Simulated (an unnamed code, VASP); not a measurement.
# AlCd2 in VASP and in the unnamed code

Contents of INCAR:

```
  ALGO = Normal
  EDIFF = 1E-6
  EDIFFG = -0.04
  ENCUT = 600
  GGA = PE
  IBRION = 2
  ISIF = 3
  ISMEAR = 0
  LASPH = T
  LCHARG = F
  LREAL = F
  LWAVE = F
  NELM = 80
  NSW = 90
  PREC = Accurate
  SIGMA = 0.1
```

File KPOINTS:

```
k-points
0
Gamma
  6 6 2
```

File POSCAR:

```
AlCd2
1.0
    3.2710435271      0.0000000000      0.0000000000
   -1.6355217636      2.8328067914      0.0000000000
    0.0000000000      0.0000000000     12.7230179655
Al Cd
2 4
Direct
    0.3333333333      0.6666666667      0.2500000000
    0.6666666667      0.3333333333      0.7500000000
    0.3333333333      0.6666666667      0.6275000000
    0.6666666667      0.3333333333      0.1275000000
    0.3333333333      0.6666666667      0.8725000000
    0.6666666667      0.3333333333      0.3725000000
```

Input for the unnamed code:

```yaml
crystal:
  lattice:
    - [3.2710435271, 0.0, 0.0]
    - [-1.6355217636, 2.8328067914, 0.0]
    - [0.0, 0.0, 12.7230179655]
  atoms:
    - { symbol: Al, position: [0.3333333333, 0.6666666667, 0.25] }
    - { symbol: Al, position: [0.6666666667, 0.3333333333, 0.75] }
    - { symbol: Cd, position: [0.3333333333, 0.6666666667, 0.6275] }
    - { symbol: Cd, position: [0.6666666667, 0.3333333333, 0.1275] }
    - { symbol: Cd, position: [0.3333333333, 0.6666666667, 0.8725] }
    - { symbol: Cd, position: [0.6666666667, 0.3333333333, 0.3725] }
basis:
  ecutwfc: 420
kpoints:
  mp_grid: { grid: [6, 6, 2] }
hamiltonian:
  xc: pbe
scf:
  occupations: { method: gaussian, width: 0.1 }
  lower_state_search: "off"
output:
  forces: true
  stress: true
  eigenvalues: true
relax:
  adjacent_minimum: "off"
  f_tol: 0.04
  max_steps: 70
  cell: { stress_tol: 0.4 }
```

Alike in both runs: task relaxation of cell and atoms; functional PBE; k mesh 6 × 6 × 2; occupations gaussian, width 0.1 eV; no spin polarisation.

|  | VASP | unnamed code |
| --- | --- | --- |
| version | VASP 6.6.1 | unnamed code |
| potentials or method | VASP PAW PBE potentials, release 64 (Al, Cd) | scalar-relativistic, plane waves, PAW |
| plane-wave cutoff (eV) | 600 | 420 |
| valence electrons in the cell | 54 | 86 |

|  | VASP | unnamed code | unnamed code less VASP |
| --- | --- | --- | --- |
| gap on the k mesh at the Fermi level, each at its own relaxed structure (eV) | none | none | - |
| relaxed volume (Å³/atom) | 21.31 | 21.73 | +0.419 |
| relaxed length of the cell vector where the two differ most in proportion (Å) | 16.128 | 13.585 | -2.5427 |

A gap of «none» marks a metal or a gap that the smearing closes. One of these differences is far larger than is usual between the two programs; its cause wasn't traced. VASP's potentials hold 54 valence electrons a cell and the unnamed code's 86, so a difference there can come from the potentials and not from the codes.

The k mesh is coarse, so the values compare programs but aren't converged.

How long it took:

- unnamed code: 51 s of wall time on 1 thread of an AMD EPYC 7R43 (Zen 3), started by `dft run input.yaml --threads 1 --pin off --max-ram 2560MiB --backend cpu --events-out ev --progress --plain --runs-dir out`.

Each time is that of a single run on a host shared with other jobs, which can slow it. The unnamed code's time covers its whole relaxation, of 7 steps. The unnamed code was a development build. These times show the scale of the cost.
